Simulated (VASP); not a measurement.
# Ag in VASP: single point with PBE

Aim: the single point of Ag with PBE.

Program: VASP 6.6.1. These are calculated values, not measurements. Logs are shortened: lines on timing, memory, paths and dates and some standing lists are left out, and cuts for length are marked.

## 1. The cell of the first run

The cell holds a sublattice, 2 atoms: a = 3.404 Å, b = 3.404 Å, c = 5.495 Å, α = 104.98°, β = 104.98°, γ = 61.45°.

## 2. Single point, PBE

Input file INCAR:

```
SYSTEM = Ag
  PREC = Accurate
  ENCUT = 400
  EDIFF = 1E-6
  ISMEAR = 0
  SIGMA = 0.1
  LREAL = .False.
  LASPH = .True.
  NELM = 120
  ALGO = Normal
  ISIF = 2
  LWAVE = .False.
  LCHARG = .False.
  GGA = PE
  NBANDS = 18
  GGA_COMPAT = .False.
```

Input file KPOINTS:

```
regular mesh
0
Gamma
  10 10 6
  0 0 0
```

Input file POSCAR:

```
Ag
1.0
    2.9260000000     -1.7390000000      0.0000000000
    2.9260000000      1.7390000000      0.0000000000
   -1.6523783683      0.0000000000      5.2406746444
Ag
2
Direct
    0.0000000000      0.5000000000      0.0000000000
    0.5000000000      0.0000000000      0.5000000000
```

Potentials or basis: VASP PAW PBE potentials, release 64 (Ag).

Launch:

```sh
$ cat potpaw_PBE.64/Ag/POTCAR > POTCAR
$ mpirun -np 1 vasp_std > vasp.out
```

OUTCAR:

```text
SYSTEM = Ag
   PREC = Accurate
   ENCUT = 400
   EDIFF = 1E-6
   ISMEAR = 0
   LREAL = .False.
   LASPH = .True.
   NELM = 120
   ISIF = 2
   GGA = PE

 ion  position               nearest neighbor table
   1  0.000  0.500  0.000-   2 3.25   2 3.25   2 3.25   2 3.25   2 3.36   2 3.36
   2  0.500  0.000  0.500-   1 3.25   1 3.25   1 3.25   1 3.25   1 3.36   1 3.36

  LATTYP: Found a base centered monoclinic cell.
 ALAT       =     5.8520000000
 B/A-ratio  =     0.5943267259
 C/A-ratio  =     0.9389952153
 COS(beta)  =    -0.3007057995

  Lattice vectors:

 A1 = (   2.9260000000,  -1.7390000000,   0.0000000000)
 A2 = (   2.9260000000,   1.7390000000,   0.0000000000)
 A3 = (  -1.6523783683,   0.0000000000,   5.2406746444)

Analysis of symmetry for initial positions (statically):
=====================================================================
 Subroutine PRICEL returns following result:

  LATTYP: Found a base centered monoclinic cell.
 ALAT       =     5.4950000000
 B/A-ratio  =     0.6329390355
 C/A-ratio  =     0.6110795707
 COS(beta)  =    -0.5561942607

  Lattice vectors:

 A1 = (   0.8261891841,  -1.7390000000,  -2.6203373222)
 A2 = (   0.8261891841,   1.7390000000,  -2.6203373222)
 A3 = (   2.0998108159,   0.0000000000,   2.6203373222)

   2 primitive cells build up your supercell.

 Routine SETGRP: Setting up the symmetry group for a
 base centered monoclinic supercell.

 Subroutine GETGRP returns: Found  4 space group operations
 (whereof  2 operations were pure point group operations)
 out of a pool of  4 trial point group operations.

The static configuration has the point symmetry S_2 .
 The point group associated with its full space group is C_2h.

Analysis of symmetry for dynamics (positions and initial velocities):
=====================================================================
 Subroutine PRICEL returns following result:

  LATTYP: Found a base centered monoclinic cell.
 ALAT       =     5.4950000000
 B/A-ratio  =     0.6329390355
 C/A-ratio  =     0.6110795707
 COS(beta)  =    -0.5561942607

  Lattice vectors:

 A1 = (   0.8261891841,  -1.7390000000,  -2.6203373222)
 A2 = (   0.8261891841,   1.7390000000,  -2.6203373222)
 A3 = (   2.0998108159,   0.0000000000,   2.6203373222)

[... 101 lines left out ...]
   ICHARG =      2    charge: 1-file 2-atom 10-const
   ISPIN  =      1    spin polarized calculation?
   LNONCOLLINEAR =      F non collinear calculations
   LSORBIT =      F    spin-orbit coupling
   LASPH  =      T    aspherical Exc in radial PAW
   ENCUT  =  400.0 eV  29.40 Ry    5.42 a.u.   5.55  5.55  8.96*2*pi/ulx,y,z
   NELM   =    120;   NELMIN=  2; NELMDL= -5     # of ELM steps
   EDIFF  = 0.1E-05   stopping-criterion for ELM
   LREAL  =      F    real-space projection
   EDIFFG = 0.1E-04   stopping-criterion for IOM
   NSW    =      0    number of steps for IOM
   IBRION =     -1    ionic relax: 0-MD 1-quasi-New 2-CG
   NFREE  =      0    steps in history (QN), initial steepest desc. (CG)
   ISIF   =      2    stress and relaxation
   ISYM   =      2    0-nonsym 1-usesym 2-fastsym
   POTIM  = 0.5000    time-step for ionic-motion
   TEBEG  =    0.0;   TEEND  =   0.0 temperature during run
   PSTRESS=    0.0 pullay stress
   NELECT =      22.0000    total number of electrons
   NUPDOWN=      -1.0000    fix difference up-down
   EMIN   =  10.00;   EMAX   =-10.00  energy-range for DOS
   EFERMI =   0.00;   METHOD = LEGACY
   ISMEAR =     0;   SIGMA  =   0.10  broadening in eV -4-tet -1-fermi 0-gaus
   EFERMI_NEDOS =   21; number of points for ismear=-14 and -15
   IALGO  =     38    algorithm
   IMIX   =      4    mixing-type and parameters
     AMIX     =   0.40;   BMIX     =  1.00
     AMIX_MAG =   1.60;   BMIX_MAG =  1.00
  volume/ion in A,a.u.               =      26.67       179.95
  Fermi-wavevector in a.u.,A,eV,Ry     =   1.218668  2.302948 20.206711  1.485151
  Thomas-Fermi vector in A             =   2.353946
   LORBIT       =      0    0 simple, 1 ext, 2 COOP (PROOUT), +10 PAW based schemes
   GGA     = PE    functional components
   LHFCALC =     F    Hartree Fock is set to
   AEXX    =    0.0000 exact exchange contribution
   IVDW    =     0    specifies the selected vdW correction
   LEPSILON=     F    determine dielectric tensor
   LRPA    =     F    only Hartree local field effects (RPA)
 non-spin polarized calculation
 Gauss-broadening in eV      SIGMA  =   0.10
  energy-cutoff  :      400.00
  volume of cell :       53.33
 maximum number of plane-waves:       985
 NGX is ok and might be reduce to    24
   NGX = 11   NGY = 11   NGZ = 17

 number of electron      22.0000011 magnetization

 Free energy of the ion-electron system (eV)
  ---------------------------------------------------
  ext. energy  EPLUGINS =         0.00000000
  ---------------------------------------------------
  free energy    TOTEN  =        -4.45122474 eV

  energy without entropy =       -4.44891503  energy(sigma->0) =       -4.45006989

 E-fermi :   3.6277     XC(G=0):  -9.7476

 val. band max:        3.6183096380   @ k =   0.2000   0.0000   0.1667
 cond. band min:       3.6296001879   @ k =  -0.2000  -0.2000   0.3333
 fundamental gap:      0.0112905499
 Fermi energy:         3.6276919252

 k-point     1 :       0.0000    0.0000    0.0000
  band No.  band energies     occupation
      1      -1.4868      2.00000
      2      -0.7587      2.00000
      3      -0.2349      2.00000
      4      -0.1789      2.00000
      5      -0.1691      2.00000
      6      -0.0713      2.00000
[... 481 lines left out ...]
      5       0.1670      2.00000
      6       0.3410      2.00000
[... 10 lines left out ...]
     17      15.3422      0.00000
     18      16.7048      0.00000

 [... further k-points ...]

------------------------ aborting loop because EDIFF is reached ----------------------------------------

  FORCE on cell =-STRESS in cart. coord.  units (eV):
  Direction    XX          YY          ZZ          XY          YZ          ZX
  --------------------------------------------------------------------------------------
  -------------------------------------------------------------------------------------
  Total       -3.7602572     -3.8847283     -3.8457011      0.0000000      0.0000000     -0.0654380
  in kB     -112.9632124   -116.7024919   -115.5300627      0.0000000      0.0000000     -1.9658449
  external PRESSURE =    -115.0652557 kB  Pullay stress =       0.0000000 kB

 VOLUME and BASIS-vectors are now :
 -----------------------------------------------------------------------------
  energy-cutoff  :      400.00
  volume of cell :       53.33
      direct lattice vectors                 reciprocal lattice vectors
     2.926000000 -1.739000000  0.000000000     0.170881750 -0.287521564  0.053878809
     2.926000000  1.739000000  0.000000000     0.170881750  0.287521564  0.053878809
    -1.652378368  0.000000000  5.240674644     0.000000000  0.000000000  0.190815127

 POSITION                                       TOTAL-FORCE (eV/Angst)
 -----------------------------------------------------------------------------------
      1.46300      0.86950      0.00000         0.000000      0.000000     -0.000000
      0.63681     -0.86950      2.62034        -0.000000     -0.000000      0.000000
 -----------------------------------------------------------------------------------
    total drift:                                0.000000     -0.000000     -0.000000

  FREE ENERGIE OF THE ION-ELECTRON SYSTEM (eV)
  ---------------------------------------------------
  free  energy   TOTEN  =        -4.4512247442 eV

  energy  without entropy=       -4.4489150349  energy(sigma->0) =       -4.45006989
```

OSZICAR:

```text
N       E                     dE             d eps       ncg     rms          rms(c)
DAV:   1     0.975868224449E+02    0.97587E+02   -0.95130E+03  6200   0.919E+02
DAV:   2    -0.308609042988E+01   -0.10067E+03   -0.94787E+02  6518   0.211E+02
DAV:   3    -0.464961717158E+01   -0.15635E+01   -0.15588E+01  6974   0.291E+01
DAV:   4    -0.465472707355E+01   -0.51099E-02   -0.51095E-02  6624   0.174E+00
DAV:   5    -0.465478375287E+01   -0.56679E-04   -0.56679E-04  6790   0.194E-01    0.269E+00
DAV:   6    -0.445000610577E+01    0.20478E+00   -0.70799E-01  6468   0.787E+00    0.209E+00
DAV:   7    -0.445052456456E+01   -0.51846E-03   -0.64255E-03  6456   0.539E-01    0.133E+00
DAV:   8    -0.445115056998E+01   -0.62601E-03   -0.21554E-03  6624   0.405E-01    0.459E-02
DAV:   9    -0.445120752852E+01   -0.56959E-04   -0.38654E-05  7000   0.444E-02    0.192E-02
DAV:  10    -0.445122452160E+01   -0.16993E-04   -0.13011E-05  6718   0.294E-02    0.254E-03
DAV:  11    -0.445122474420E+01   -0.22260E-06   -0.17008E-07  3894   0.332E-03
   1 F= -.44512247E+01 E0= -.44500699E+01  d E =-.230971E-02
```

stdout:

```text
POSCAR found type information on POSCAR Ag
 POSCAR found :  1 types and       2 ions
 scaLAPACK will be used
 LDA part: xc-table for (Slater+PW92), standard interpolation
 POSCAR, INCAR and KPOINTS ok, starting setup
 FFT: planning ... GRIDC
 FFT: planning ... GRID_SOFT
 FFT: planning ... GRID
 WAVECAR not read
 entering main loop
```

It took 41 s on 1 thread of Intel Xeon Platinum 8375C at 2.90GHz (Ice Lake), shared host; peak memory 0.22 GiB.

What came out:

| Item | Value |
| --- | --- |
| Free energy | -4.4512 eV |
| Pressure | -11.5 GPa |
| Band gap on the k mesh | zero (bands 11 and 12 overlap by 5.26 eV) |

Stress tensor (GPa, compression positive):
```
-11.30   0.00  -0.20
  0.00 -11.67   0.00
 -0.20   0.00 -11.55
```

Levels at points of the mesh, in eV from the Fermi level:
| k point | band 8 | band 9 | band 10 | band 11 | band 12 | band 13 | band 14 | band 15 |
| --- | --- | --- | --- | --- | --- | --- | --- | --- |
| (0.00, 0.00, 0.00) | -3.34 | -3.19 | -2.93 | -2.83 | 0.91 | 2.35 | 12.13 | 12.59 |
| (0.50, 0.00, 0.00) | -3.37 | -2.97 | -2.97 | 0.32 | 0.32 | 4.72 | 4.72 | 8.16 |
| (0.50, 0.50, 0.00) | -2.91 | -2.83 | -2.78 | 0.45 | 1.38 | 2.38 | 4.56 | 7.50 |
| (0.00, 0.00, 0.50) | -3.28 | -3.24 | -3.24 | -3.19 | -3.19 | 9.26 | 9.26 | 13.50 |
| (0.50, 0.00, 0.50) | -2.88 | -2.87 | -2.77 | 0.50 | 1.52 | 1.72 | 3.58 | 8.11 |
| (0.50, 0.50, 0.50) | -3.42 | -2.94 | -2.94 | 0.67 | 0.67 | 4.16 | 4.16 | 9.37 |
